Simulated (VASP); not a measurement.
Crystal: ZnTe4Ru2.

```
Ru Zn Te
1.0
     0.00000    5.96082    0.00000
     5.96082    0.00000    0.00000
     2.98041    2.98041   -5.95887
Ru Zn Te
2 1 4
Direct
  0.50000 0.50000 0.00000
  0.75000 0.25000 0.50000
  0.00000 0.00000 0.00000
  0.37500 0.37500 0.75000
  0.62500 0.12500 0.25000
  0.87500 0.87500 0.75000
  0.12500 0.62500 0.25000
```

* Program: VASP 6.6.1
* Task: relaxation of cell and atoms
* Functional: PBE
* Potentials or basis: VASP PAW PBE potentials, release 64 (Ru_pv, Zn, Te)
* Cutoff: 600 eV
* k mesh: 4 × 4 × 4
* Occupations: gaussian, width 0.05 eV
* Spin: no spin polarisation

At the start: pressure -1.0 GPa; volume 30.25 Å³/atom.

How do energy, volume and symmetry change on relaxing?

Over 28 steps the energy falls by 44.2 meV/atom and the volume is 28.68 Å³/atom (-5.2 %); space group I-4 (No. 82, to 0.1 Å) before and after.

The path:
| step | energy change (eV) | largest force (eV/Å) | pressure (GPa) | volume (Å³) |
| --- | --- | --- | --- | --- |
| 1 | 0.0000 | 1.0200 | -0.99 | 211.73 |
| 2 | -0.1530 | 0.5759 | 0.97 | 206.05 |
| 3 | -0.1648 | 0.4965 | 1.87 | 203.93 |
| 4 | -0.2535 | 0.2061 | 0.19 | 209.47 |
| 5 | -0.2591 | 0.1332 | -0.30 | 211.39 |
| 6 | -0.2668 | 0.1520 | -0.16 | 210.33 |
| 7 | -0.2791 | 0.2150 | 0.27 | 207.82 |
| 8 | -0.2758 | 0.3714 | 1.19 | 202.80 |
| 9 | -0.2821 | 0.2798 | 0.66 | 205.65 |
| 10 | -0.2854 | 0.2616 | 0.55 | 205.62 |
| 11 | -0.2928 | 0.2088 | 0.27 | 205.52 |
| 12 | -0.2980 | 0.1273 | -0.31 | 205.31 |
| 13 | -0.2980 | 0.1326 | -0.24 | 205.33 |
| 14 | -0.2996 | 0.1242 | -0.22 | 204.91 |
| 15 | -0.3035 | 0.1001 | -0.08 | 203.65 |
| 16 | -0.3064 | 0.0700 | 0.19 | 201.14 |
| 17 | -0.3073 | 0.0312 | -0.08 | 201.43 |
| 18 | -0.3073 | 0.0313 | -0.08 | 201.41 |
| 19 | -0.3078 | 0.0163 | -0.03 | 201.14 |
| 20 | -0.3083 | 0.0183 | 0.07 | 200.56 |
| 21 | -0.3087 | 0.0233 | -0.02 | 200.77 |
| 22 | -0.3087 | 0.0326 | -0.09 | 200.92 |
| 23 | -0.3090 | 0.0208 | -0.02 | 200.75 |
| 24 | -0.3090 | 0.0185 | -0.01 | 200.71 |
| 25 | -0.3090 | 0.0149 | 0.02 | 200.63 |
| 26 | -0.3090 | 0.0158 | 0.00 | 200.66 |
| 27 | -0.3090 | 0.0120 | 0.01 | 200.68 |
| 28 | -0.3091 | 0.0084 | 0.03 | 200.74 |

Final structure:
```
Ru Zn Te
1.0
     0.00000    5.95840    0.00000
     5.95840    0.00000    0.00000
     2.97920    2.97920   -5.65423
Ru Zn Te
2 1 4
Direct
  0.50000 0.50000 0.00000
  0.75000 0.25000 0.50000
  0.00000 0.00000 0.00000
  0.38895 0.41106 0.72533
  0.58894 0.11428 0.27467
  0.88572 0.86361 0.72533
  0.13639 0.61105 0.27467
```

Time and hardware: the PBE cell relaxation behind this (7 atoms in its input) needed 27 min (wall time) on one MPI rank of AMD EPYC 9R45 (Zen 5). Command: `mpirun -np 1 vasp_std > vasp.out`. The host was shared, so the time is rough.
